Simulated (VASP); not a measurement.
Set up this calculation in VASP 6.6.1, as the native input.

* Task: single point
* Functional: LDA
* Potentials or basis: VASP PAW LDA potentials, release 64 (Hf_pv, O)
* Cutoff: 520 eV
* k mesh: 6 × 6 × 3
* Occupations: gaussian, width 0.05 eV
* Spin: no spin polarisation
* Dipole correction: no
* Further INCAR settings: ALGO = Normal; EDIFF = 1e-06; NBANDS = 56

The structure of HfO2 lies in POSCAR:

```
HfO2
1.0
   -2.5575000000     -2.5575000000      0.0000000000
    2.5575000000     -2.5575000000      0.0000000000
    0.0000000000      0.0000000000     11.2300000000
Hf O
4 8
Direct
    0.0000000000      0.0000000000      0.8540182547
    0.5000000000      0.5000000000      0.1708036509
    0.0000000000      0.0000000000      0.3985418522
    0.5000000000      0.5000000000      0.6262800534
    0.5000000000      0.0000000000      0.0569345503
    0.0000000000      0.5000000000      0.2846727516
    0.5000000000      0.0000000000      0.5124109528
    0.0000000000      0.5000000000      0.7401491541
    0.5000000000      0.0000000000      0.2846727516
    0.0000000000      0.5000000000      0.5124109528
    0.5000000000      0.0000000000      0.7401491541
    0.0000000000      0.5000000000      0.0569345503
```

This cell differs from its parent crystal: the distance across one plane changed.

The input as run:

INCAR

```
PREC = Accurate
ENCUT = 520
EDIFF = 1E-6
ISMEAR = 0
SIGMA = 0.05
LREAL = F
LASPH = T
NELM = 100
ALGO = Normal
ISIF = 2
LWAVE = F
LCHARG = F
NBANDS = 56
```

KPOINTS

```
Automatic mesh
0
Gamma
  6 6 3
```

Potentials or basis: VASP PAW LDA potentials, release 64 (Hf_pv, O).

Command:

```sh
$ cat potpaw_LDA.64/Hf_pv/POTCAR potpaw_LDA.64/O/POTCAR > POTCAR
$ mpirun -np 1 vasp_std > vasp.out
```

Results of the run:

```
Pressure               : -23.7 GPa
Largest force          : 3.113 eV/Å
Band gap on the k mesh : zero (bands 44 and 45 overlap by 0.03 eV)
```

Caveat: the cell differs from its parent crystal (the distance across one plane changed); the stress differs along the axes, from -37 to -17 GPa; spin-orbit coupling is left out, which moves the levels of the heavy elements; forces of over 1 eV/Å act on the atoms, so gaps and moduli don't describe the material at rest.

It took 2.1 min on 1 thread of Intel(R) Xeon(R) 6975P-C (Granite Rapids), with other jobs on the host, peak memory 0.27 GiB.
